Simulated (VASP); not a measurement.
Set up this calculation in VASP 6.6.1, as the native input.

```yaml
Task: single point
Functional: r2SCAN
Potentials_or_basis: VASP PAW PBE potentials, release 64 (Cs_sv, H)
Cutoff: 550 eV
k_mesh: 6 × 6 × 6
Occupations: gaussian, width 0.01 eV
Spin: no spin polarisation
Dipole_correction: no
Further_INCAR_settings: ALGO = Normal; EDIFF = 1e-06; NBANDS = 12
```

CsH:

```xyz
2
Lattice="3.7993 0.0000 0.0000 0.0000 3.7993 0.0000 0.0000 0.0000 3.8299" Properties=species:S:1:pos:R:3 pbc="T T T"
Cs    0.0000    0.0000    0.0000
H     1.8997    1.8997    1.9149
```

This cell differs from its parent crystal: in-plane strain -0.005.

These files were run (other wordings do the same):

POSCAR

```
CsH
1.0
    3.7993164973      0.0000000000      0.0000000000
    0.0000000000      3.7993164973      0.0000000000
    0.0000000000      0.0000000000      3.8298637656
Cs H
1 1
Direct
    0.0000000000      0.0000000000      0.0000000000
    0.5000000000      0.5000000000      0.5000000000
```

INCAR.step1

```
SYSTEM = CsH
PREC = Accurate ; ENCUT = 550
ISMEAR = 0 ; SIGMA = 0.01
LREAL = .FALSE. ; LASPH = .TRUE.
NELM = 120 ; NBANDS = 12
GGA = PE ; ALGO = Normal
EDIFF = 1E-5 ; LWAVE = .TRUE.
LCHARG = .FALSE. ; GGA_COMPAT = .FALSE.
```

INCAR.step2

```
SYSTEM = CsH
PREC = Accurate ; ENCUT = 550
EDIFF = 1E-6 ; ISMEAR = 0
SIGMA = 0.01 ; LREAL = .FALSE.
LASPH = .TRUE. ; NELM = 120
ALGO = Normal ; ISIF = 2
LWAVE = .FALSE. ; LCHARG = .FALSE.
METAGGA = R2SCAN ; LMIXTAU = .TRUE.
NBANDS = 12 ; ISTART = 1
GGA_COMPAT = .FALSE.
```

KPOINTS

```
Automatic mesh
0
G
  6 6 6
  0 0 0
```

Potentials or basis: VASP PAW PBE potentials, release 64 (Cs_sv, H).

The run is started by

```sh
$ cat potpaw_PBE.64/Cs_sv/POTCAR potpaw_PBE.64/H/POTCAR > POTCAR
$ cp INCAR.step1 INCAR
$ mpirun -np 1 vasp_std > vasp.out
$ cp INCAR.step2 INCAR
$ mpirun -np 1 vasp_std > vasp.out
```

Results of the run:

```yaml
Pressure: 0.1 GPa
Band_gap_on_the_k_mesh: 3.11 eV
```

Caveat: the cell differs from its parent crystal (in-plane strain -0.005); the PAW data sets were made with another functional, which shifts forces and pressure a little; spin-orbit coupling is left out, which moves the levels of the heavy elements.

Run time: 97 s on 1 thread of Intel Xeon 8481C (shared host), peak memory 0.18 GiB.
